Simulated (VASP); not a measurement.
# GaAs: single point with r2SCAN

GaAs:

```xyz
2
Lattice="0.0825 2.8306 2.8306 2.8306 0.0825 2.8306 2.8306 2.8306 0.0825" Properties=species:S:1:pos:R:3 pbc="T T T"
Ga    0.0118    0.0118    0.0118
As    1.4241    1.4241    1.4241
```

This cell differs from its parent crystal: epitaxial 111 strain -3.0%.

| Item | Value |
| --- | --- |
| Program | VASP 6.6.1 |
| Task | single point |
| Functional | r2SCAN |
| Potentials or basis | VASP PAW PBE potentials, release 64 (Ga_d, As) |
| Cutoff | 520 eV |
| k mesh | 8 × 8 × 8 |
| Occupations | gaussian, width 0.01 eV |
| Spin | no spin polarisation |

The pressure is 4.0 GPa and the band gap on the k mesh is 1.09 eV.

Forces on the atoms (eV/Å):
```
Ga  -0.001 -0.001 -0.001
As   0.001  0.001  0.001
```

Stress tensor (GPa, compression positive):
```
 3.97 -1.94 -1.94
-1.94  3.97 -1.94
-1.94 -1.94  3.97
```

Levels at points of the mesh, in eV from the valence-band top:
```csv
k point,band 6,band 7,band 8,band 9,band 10,band 11,band 12,band 13
"(0.00, 0.00, 0.00)",-13.66,-0.43,0.00,0.00,1.09,3.70,4.08,4.08
"(0.50, 0.00, 0.00)",-11.61,-7.16,-1.57,-1.35,1.18,4.72,4.86,8.11
"(0.50, 0.50, 0.00)",-10.84,-7.33,-3.24,-2.88,1.38,1.95,10.89,10.92
"(0.50, 0.50, 0.50)",-11.86,-7.29,-1.15,-1.15,1.83,5.09,5.09,8.46
```

Wall time 6.2 min on 1 thread of Intel Xeon 8259CL (shared host), peak memory 0.2 GiB.

Caveat: the cell differs from its parent crystal (epitaxial 111 strain -3.0%); the cell stands under pressure; the PAW data sets were made with another functional, which shifts forces and pressure a little. A k mesh can miss the band edges.
